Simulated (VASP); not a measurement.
CaO: single point with PBEsol

CaO:

```
Ca O
1.0
     0.00000    2.38358    2.38358
     2.38358    0.00000    2.38358
     2.38358    2.38358    0.00000
Ca O
1 1
Direct
  0.00000 0.00000 0.00000
  0.50000 0.50000 0.50000
```

```json
{
 "Program": "VASP 6.6.1",
 "Task": "single point",
 "Functional": "PBEsol",
 "Potentials or basis": "VASP PAW PBE potentials, release 64 (Ca_sv, O)",
 "Cutoff": "600 eV",
 "k mesh": "8 × 8 × 8",
 "Occupations": "gaussian, width 0.02 eV",
 "Spin": "no spin polarisation",
 "Dipole correction": "no",
 "Further INCAR settings": "ALGO = Normal; EDIFF = 1e-06; NBANDS = 15"
}
```

```yaml
Pressure: 0.5 GPa
Band_gap_on_the_k_mesh: 3.52 eV (least direct gap 3.89 eV)
```

Levels at points of the mesh, in eV from the valence-band top:
```
           k point  band 6  band 7  band 8  band 9  band 10  band 11
(0.00, 0.00, 0.00)    0.00    0.00    0.00    4.76     6.25     6.25
(0.50, 0.00, 0.00)   -2.75   -1.27   -1.27    7.13     8.51     8.51
(0.50, 0.50, 0.00)   -1.31   -0.37   -0.37    3.52     8.23     9.07
```

Wall time 23 s on 1 thread of Intel Xeon 8259CL (shared host), peak memory 0.16 GiB.

Caveat: the PAW data sets were made with another functional, which shifts forces and pressure a little. A k mesh can miss the band edges.
